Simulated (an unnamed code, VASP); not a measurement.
Ta4H3 in VASP and in the unnamed code

```
Ta H
1.0
     0.00000    3.50838    3.50838
     3.50838    0.00000    3.50838
     3.50838    3.50838    0.00000
Ta H
4 3
Cartesian
  6.0443 6.0443 6.0443
  4.4809 4.4809 6.0443
  4.4809 6.0443 4.4809
  6.0443 4.4809 4.4809
  0.0000 0.0000 0.0000
  3.5084 3.5084 3.5084
  1.7542 1.7542 1.7542
```

Alike in both runs: task relaxation of cell and atoms; functional PBE; k mesh 4 × 4 × 4; occupations gaussian, width 0.2 eV; no spin polarisation.

|  | VASP | unnamed code |
| --- | --- | --- |
| version | VASP 6.6.1 | unnamed code |
| potentials or method | VASP PAW PBE potentials, release 64 (Ta_pv, H) | scalar-relativistic, plane waves, PAW |
| plane-wave cutoff (eV) | 500 | 420 |
| valence electrons in the cell | 47 | 55 |

|  | VASP | unnamed code | unnamed code less VASP |
| --- | --- | --- | --- |
| gap on the k mesh at the Fermi level, each at its own relaxed structure (eV) | none | none | - |
| relaxed volume (Å³/atom) | 17.96 | 17.88 | -0.084 |
| relaxed length of the cell vector where the two differ most in proportion (Å) | 5.623 | 5.615 | -0.0088 |

A gap of «none» marks a metal or a gap that the smearing closes. VASP's potentials hold 47 valence electrons a cell and the unnamed code's 55, so a difference there can come from the potentials and not from the codes.

The k mesh is coarse, so the values compare programs but aren't converged. Neither program's run includes spin-orbit coupling. Noted on VASP's run: the volume moved by over 15 %.

How long it took:

- unnamed code: 16 s of wall time on 1 thread of an Intel Xeon Platinum 8488C (Sapphire Rapids), started by `dft run input.yaml --threads 1 --pin off --max-ram 2560MiB --backend cpu --events-out ev --progress --plain --runs-dir out`.

Each time is that of a single run on a shared host, so it is rough. The unnamed code's time covers its whole relaxation, of 6 steps. The unnamed code was a development build. These times show the scale of the cost.
